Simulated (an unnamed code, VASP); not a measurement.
Two plane-wave programs on Ti

INCAR

```
SYSTEM = Ti
ALGO = Normal
EDIFF = 1E-6
ENCUT = 520
GGA = PS
ISIF = 2
ISMEAR = 0
LASPH = .True.
LCHARG = .False.
LREAL = .False.
LWAVE = .False.
NBANDS = 12
NELM = 100
PREC = Accurate
SIGMA = 0.15
```

The input KPOINTS:

```
k-points
0
Gamma
  20 20 20
  0 0 0
```

Contents of POSCAR:

```
Ti
1.0
   -1.6163850000      1.6163850000      1.6902300000
    1.6163850000     -1.6163850000      1.6902300000
    1.6163850000      1.6163850000     -1.6902300000
Ti
1
Direct
    0.0000000000      0.0000000000      0.0000000000
```

Input for the unnamed code:

```yaml
crystal:
  lattice:
    - [-1.616385, 1.616385, 1.69023]
    - [1.616385, -1.616385, 1.69023]
    - [1.616385, 1.616385, -1.69023]
  atoms:
    - { symbol: Ti, position: [0.0, 0.0, 0.0] }
basis:
  ecutwfc: 420
kpoints:
  mp_grid: { grid: [20, 20, 20] }
hamiltonian:
  xc: pbesol
scf:
  occupations: { method: gaussian, width: 0.15 }
output:
  forces: true
  stress: true
  eigenvalues: true
```

Change from the starting cell: strain -0.015 along x and y, +0.030 along z, atoms carried along.

Alike in both runs: task single point; functional PBEsol; k mesh 20 × 20 × 20; occupations gaussian, width 0.15 eV; no spin polarisation.

|  | VASP | unnamed code |
| --- | --- | --- |
| version | VASP 6.6.1 | unnamed code |
| potentials or method | VASP PAW PBE potentials, release 64 (Ti_sv) | scalar-relativistic, plane waves, PAW |
| plane-wave cutoff (eV) | 520 | 420 |
| valence electrons in the cell | 12 | 12 |

The unnamed code gave:

```
gap on the k mesh at the Fermi level (eV)                     : none
pressure (GPa)                                                : -6.5
traceless stress, the component that is largest in VASP (GPa) : 0.64
```

Task: What did VASP give for the same quantities?

Result: gap on the k mesh at the Fermi level (eV): none; pressure (GPa): -6.7; traceless stress, the component that is largest in VASP (GPa): 0.64.

VASP's potentials were made for PBE, not for PBEsol. A gap of «none» marks a metal or a gap that the smearing closes.

Time and hardware:

|  | unnamed code | VASP |
| --- | --- | --- |
| wall time | 2 s | not given |
| run on | 1 thread | 1 core |
| processor | AMD EPYC 9R45 (Zen 5) | Intel Xeon 6975P-C (Granite Rapids) |
| launch command | `dft run input.yaml --threads 1 --pin off --max-ram 2560MiB --backend cpu --events-out ev --progress --plain --runs-dir out` | `mpirun -np 1 vasp_std > vasp.out` |

Each time is that of a single run on a shared host, so it is rough. A time includes anything else that the run computed. The unnamed code was a development build.
